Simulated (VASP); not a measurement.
The system is Pb.

```
Pb
1.0
     5.55485    0.00000    0.00000
    -2.77743    4.81064    0.00000
     0.00000    0.00000    3.40512
Pb
3
Direct
  0.00000 0.00000 0.00000
  0.33333 0.66667 0.50000
  0.66667 0.33333 0.50000
```

This isn't the form of Pb at room conditions, which is fcc.

- Program: VASP 6.6.1
- Task: relaxation of cell and atoms
- Functional: BLYP
- Potentials or basis: VASP PAW PBE potentials, release 64 (Pb_d)
- Cutoff: 600 eV
- k mesh: 7 × 7 × 9
- Occupations: fermi-dirac, width 0.1 eV
- Spin: no spin polarisation

At the start: pressure 6.5 GPa; volume 30.33 Å³/atom.

Problem. Where does the relaxation end?

Solution. Over 7 steps the energy falls by 86.8 meV/atom and the volume is 35.24 Å³/atom (+16.2 %); space group P6/mmm (No. 191, to 0.1 Å) before and after.

Step by step:
```tsv
step	energy change (eV)	largest force (eV/Å)	pressure (GPa)	volume (Å³)
1	0.0000	0.0000	6.48	90.99
2	-0.2526	0.0000	-0.69	108.13
3	-0.2579	0.0000	0.02	105.52
4	-0.2579	0.0000	-0.07	105.82
5	-0.2587	0.0000	-0.07	105.80
6	-0.2602	0.0000	-0.04	105.73
7	-0.2603	0.0000	-0.02	105.71
```

Final structure:
```
Pb
1.0
     5.90045    0.00000    0.00000
    -2.95022    5.10994    0.00000
     0.00000    0.00000    3.50598
Pb
3
Direct
  0.00000 0.00000 0.00000
  0.33333 0.66667 0.50000
  0.66667 0.33333 0.50000
```

Caveat: the volume moved by over 15 % at a fixed basis, so the end points are rough; the PAW data sets were made with another functional, which shifts forces and pressure a little.

Cost: the BLYP cell relaxation behind this (3 atoms in its input) needed 5.7 min on one MPI rank of Intel Xeon 6975P-C (Granite Rapids). The command was `mpirun -np 1 vasp_std > vasp.out`. The host was shared with other jobs.
